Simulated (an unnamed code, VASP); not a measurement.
## Two plane-wave programs on SiGe5C6

```
CELL_PARAMETERS angstrom
3.22189 0.00000 0.00000
-1.61094 2.79024 0.00000
0.00000 0.00000 15.90753
ATOMIC_POSITIONS crystal
Si 0.66667 0.33333 0.50240
Ge 0.33333 0.66667 0.00153
Ge 0.33333 0.66667 0.33825
Ge 0.33333 0.66667 0.66506
Ge 0.66667 0.33333 0.16980
Ge 0.66667 0.33333 0.83326
C 0.33333 0.66667 0.12733
C 0.33333 0.66667 0.46501
C 0.33333 0.66667 0.79081
C 0.66667 0.33333 0.29561
C 0.66667 0.33333 0.62187
C 0.66667 0.33333 0.95907
```

Alike in both runs: functional PBE; k mesh 12 × 12 × 2; occupations gaussian, width 0.02 eV; no spin polarisation.

The unnamed code relaxed the structure, and its values are those at the end. VASP's run is a single point on that final structure, the one shown.

|  | VASP | unnamed code |
| --- | --- | --- |
| version | VASP 6.6.1 | unnamed code |
| potentials or method | VASP PAW PBE potentials, release 64 (Si, Ge_d, C) | scalar-relativistic, plane waves, PAW |
| plane-wave cutoff (eV) | 600 | 420 |
| valence electrons in the cell | 98 | 98 |

```csv
,VASP,unnamed code,unnamed code less VASP
gap on the k mesh at the Fermi level (eV),2.14,2.14,+0.001
least direct gap on the mesh (eV),3.01,3.00,-0.006
pressure (GPa),-0.2,0.0,+0.24
rms of the force components (eV/Å),0.005,0.001,-0.0034
```

Time and hardware:

|  | unnamed code | VASP |
| --- | --- | --- |
| wall time | 156 s | not given |
| run on | 1 thread | 1 core |
| processor | Arm Neoverse V1 | virtual AMD Turin |
| launch command | `dft run input.yaml --threads 1 --pin off --max-ram 2560MiB --backend cpu --events-out ev --progress --plain --runs-dir out` | `mpirun -np 1 vasp_std > vasp.out` |

Each run was timed once on a host shared with other jobs, which can slow it. The unnamed code's time covers its whole relaxation, of 4 steps. The unnamed code was a development build.
